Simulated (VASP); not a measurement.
A run of VASP 6.6.1 is set up as follows.

File INCAR:

```
SYSTEM = InP
PREC = Accurate
ENCUT = 500
EDIFF = 1E-6
ISMEAR = 1
SIGMA = 0.1
LREAL = .FALSE.
LASPH = .TRUE.
NELM = 120
ALGO = Normal
ISIF = 2
LWAVE = .FALSE.
LCHARG = .FALSE.
GGA = PE
NBANDS = 16
GGA_COMPAT = .FALSE.
```

File KPOINTS:

```
regular mesh
0
G
  3 3 3
  0 0 0
```

Contents of POSCAR:

```
InP
1.0
    0.0000000000      2.9305000000      2.9305000000
    2.9305000000      0.0000000000      2.9305000000
    2.9305000000      2.9305000000      0.0000000000
In P
1 1
Direct
    0.0014048033      0.0007334700     -0.0026688736
    0.2447924305      0.2472810405      0.2598934183
```

Potentials or basis: VASP PAW PBE potentials, release 64 (In_d, P).

Run with:

```console
$ cat potpaw_PBE.64/In_d/POTCAR potpaw_PBE.64/P/POTCAR > POTCAR
$ mpirun -np 1 vasp_std > vasp.out
```

(1) Predict the largest force.

(2) Estimate the pressure.

(3) Estimate the band gap on the k mesh.

## Answers

(1) 0.390 eV/Å.

(2) 4.2 GPa.

(3) 0.62 eV, direct.

Caveat: the k points lie up to 0.62 Å⁻¹ apart; spin-orbit coupling is left out, which moves the levels of the heavy elements.

The PBE single point behind this (2 atoms in its input) took 7 s (wall time) on one MPI rank of Intel Xeon 6975P-C (Granite Rapids). The host was shared with other jobs.
